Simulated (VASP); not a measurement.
HfN: single point with r2SCAN

Crystal: HfN.

```
CELL_PARAMETERS angstrom
0.00000 2.19123 2.19123
2.19123 0.00000 2.19123
2.19123 2.19123 0.00000
ATOMIC_POSITIONS crystal
Hf 0.00000 0.00000 0.00000
N 0.50000 0.50000 0.50000
```

This cell differs from its parent crystal: strain -0.030 along x and y, -0.030 along z.

```json
{
 "Program": "VASP 6.6.1",
 "Task": "single point",
 "Functional": "r2SCAN",
 "Potentials or basis": "VASP PAW PBE potentials, release 64 (Hf_pv, N)",
 "Cutoff": "520 eV",
 "k mesh": "18 × 18 × 18",
 "Occupations": "gaussian, width 0.15 eV",
 "Spin": "no spin polarisation"
}
```

The pressure is 30.5 GPa and the band gap on the k mesh is zero (an odd number of electrons rules out a gap without spin polarisation).

Levels at points of the mesh, in eV from the Fermi level:
```
           k point  band 4  band 5  band 6  band 7  band 8  band 9  band 10  band 11  band 12  band 13
(0.00, 0.00, 0.00)  -19.24   -3.52   -3.52   -3.52   -0.38   -0.38    -0.38     2.25     2.25     3.04
(0.50, 0.00, 0.00)  -15.98   -9.88   -7.14   -7.14    3.85    4.29     4.29     5.15    10.27    10.27
(0.50, 0.50, 0.00)  -18.19   -5.87   -4.32   -4.15   -4.15    4.66     6.32     6.32     6.98     9.81
```

It took 5.6 min on 1 thread of Oxide Virtual Turin-like Processor (shared host), peak memory 0.16 GiB.

Caveat: the cell differs from its parent crystal (strain -0.030 along x and y, -0.030 along z); the cell stands under pressure; the PAW data sets were made with another functional, which shifts forces and pressure a little; spin-orbit coupling is left out, which moves the levels of the heavy elements; an odd number of electrons without spin polarisation forces a metal; a magnetic or distorted state may lie lower.
